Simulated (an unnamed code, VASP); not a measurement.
# Two plane-wave programs on SnS2

POSCAR

```
SnS2
1.0
    3.6241472585      0.0000000000      0.0000000000
   -1.8120736292      3.1386035929      0.0000000000
    0.0000000000      0.0000000000      6.0119226749
Sn S
1 2
Direct
    0.0000000000      0.0000000000      0.0000000000
    0.3333333333      0.6666666667      0.2457308166
    0.6666666667      0.3333333333      0.7542691834
```

Contents of INCAR.step1:

```
  PREC = Accurate
  ENCUT = 550
  ISMEAR = 0
  SIGMA = 0.01
  LREAL = False
  LASPH = True
  NELM = 200
  MAGMOM = 0 0 0 0 0 0 0 0 0
  LSORBIT = True
  GGA_COMPAT = False
  NBANDS = 39
  GGA = PE
  ALGO = Normal
  EDIFF = 1E-5
  LWAVE = True
  LCHARG = False
```

The input INCAR.step2:

```
  PREC = Accurate
  ENCUT = 550
  EDIFF = 1E-6
  ISMEAR = 0
  SIGMA = 0.01
  LREAL = False
  LASPH = True
  NELM = 200
  ALGO = Normal
  ISIF = 2
  LWAVE = False
  LCHARG = True
  MAGMOM = 0 0 0 0 0 0 0 0 0
  LORBIT = 11
  LSORBIT = True
  GGA_COMPAT = False
  LORBMOM = True
  METAGGA = R2SCAN
  LMIXTAU = True
  LVHAR = True
  NBANDS = 39
  ISTART = 1
```

Contents of KPOINTS:

```
Automatic mesh
0
Gamma
  12 12 4
```

Input for the unnamed code:

```yaml
crystal:
  lattice:
    - [3.6241472585, 0.0, 0.0]
    - [-1.8120736292, 3.1386035929, 0.0]
    - [0.0, 0.0, 6.0119226749]
  atoms:
    - { symbol: Sn, position: [0.0, 0.0, 0.0] }
    - { symbol: S, position: [0.3333333333, 0.6666666667, 0.2457308166] }
    - { symbol: S, position: [0.6666666667, 0.3333333333, 0.7542691834] }
kpoints:
  mp_grid: { grid: [12, 12, 4] }
  band_path:
    path:
      - [0.0, 0.0, 0.0]
      - [0.5, 0.0, 0.0]
      - [0.3333333333, 0.3333333333, 0.0]
      - [0.0, 0.0, 0.5]
      - [0.5, 0.0, 0.5]
      - [0.3333333333, 0.3333333333, 0.5]
      - [0.0, -0.5, 0.25]
      - [0.0, 0.153646, -0.135417]
      - [0.0, 0.466146, 0.335937]
    npoints: 1
hamiltonian:
  xc: r2scan
scf:
  occupations: { method: fixed }
  n_extra_bands: 8
magnetization:
  noncollinear: true
  spin_orbit: true
output:
  forces: true
  stress: true
  eigenvalues: true
  write_density: true
  write_potential: true
  elf: true
  volumetric_format: npy
```

Change from the starting cell: epitaxial_xy strain -1.0%.

Alike in both runs: task single point; functional r2SCAN; k mesh 12 × 12 × 4; non-collinear spin, spin-orbit coupling.

```csv
,VASP,unnamed code
version,VASP 6.6.1,unnamed code
potentials or method,"VASP PAW PBE potentials, release 64 (Sn_d, S)","plane waves, PAW"
plane-wave cutoff (eV),550,500
occupations,"gaussian, width 0.01 eV",fixed
valence electrons in the cell,26,26
```

```csv
,VASP,unnamed code,unnamed code less VASP
pressure (GPa),1.9,2.0,+0.04
"traceless stress, the component that is largest in VASP (GPa)",-1.16,-1.16,+0.006
rms of the force components (eV/Å),0.020,0.021,+0.0005
```

VASP's potentials were made for PBE, not for r2SCAN. Atom by atom the forces differ by 0.000 eV/Å (rms over components).

Run times:

|  | unnamed code | VASP |
| --- | --- | --- |
| wall time | 16 s | not given |
| run on | 2 threads | 1 core |
| processor | AMD EPYC 7R13 (Zen 3) | virtual AMD Turin |
| GPUs | 1 NVIDIA H100 GPU | none |
| launch command | not recorded | `mpirun -np 1 vasp_ncl > vasp.out` |

Each time is that of a single run on a shared host, so it is rough. A run may also have computed things that aren't shown. The unnamed code was a development build. These times show the scale of the cost.
